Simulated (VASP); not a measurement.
A run of VASP 6.6.1 is set up as follows.

Contents of INCAR:

```
SYSTEM = ZnSe
PREC     = Accurate       ! precision mode
ENCUT    = 450            ! plane-wave cutoff, eV
EDIFF    = 1E-7           ! SCF threshold, eV
ISMEAR   = 0              ! smearing method
SIGMA    = 0.05           ! smearing width, eV
LREAL    = .FALSE.        ! projectors in reciprocal space
LASPH    = .TRUE.         ! aspherical terms in the spheres
NELM     = 120            ! most SCF steps
ALGO     = Normal         ! electronic algorithm
ISIF     = 2              ! what is computed and relaxed
LWAVE    = .FALSE.        ! write WAVECAR
LCHARG   = .FALSE.        ! write CHGCAR
LDIPOL   = .TRUE.       
IDIPOL   = 3            
DIPOL    = 0.5 0.5 0.345
GGA      = PE             ! functional
IVDW     = 12             ! dispersion correction
IBRION   = 2              ! ionic algorithm
NSW      = 40             ! ionic steps
EDIFFG   = -0.003         ! ionic threshold
GGA_COMPAT= .FALSE.      
NELMIN   = 4            
NELMDL   = -8
```

Contents of KPOINTS:

```
regular mesh
0
G
  9 9 1
  0 0 0
```

The input POSCAR:

```
ZnSe
1.0
    4.0653987219      0.0000000000      0.0000000000
   -2.0326993610      3.5207385697      0.0000000000
    0.0000000000      0.0000000000     18.0124953652
Zn Se
2 2
Selective dynamics
Direct
    0.3333333333      0.6666666667      0.2837508980  F F T
    0.6666666667      1.3333333333      0.4047448738  F F T
    0.6666666667      0.3333333333      0.2498265737  F F F
    1.0000000000      1.0000000000      0.4412021895  F F T
```

Potentials or basis: VASP PAW PBE potentials, release 64 (Zn, Se).

Launch:

```bash
$ cat potpaw_PBE.64/Zn/POTCAR potpaw_PBE.64/Se/POTCAR > POTCAR
$ mpirun -np 1 vasp_std > vasp.out
```

(1) Estimate the dispersion energy per atom.

(2) What does it give for the band gap on the k mesh?

(3) Predict the energy gained by relaxing.

## Answers

(1) -0.228 eV.

(2) 1.24 eV.

(3) 0.0 meV/atom.

Caveat: the cell differs from its parent crystal (layers slid over each other).

Cost: the PBE+D3(BJ) relaxation behind this (4 atoms in its input) took 7.9 min of wall time on one MPI rank of AMD EPYC 7R13. The host was shared with other jobs, which can slow a run.
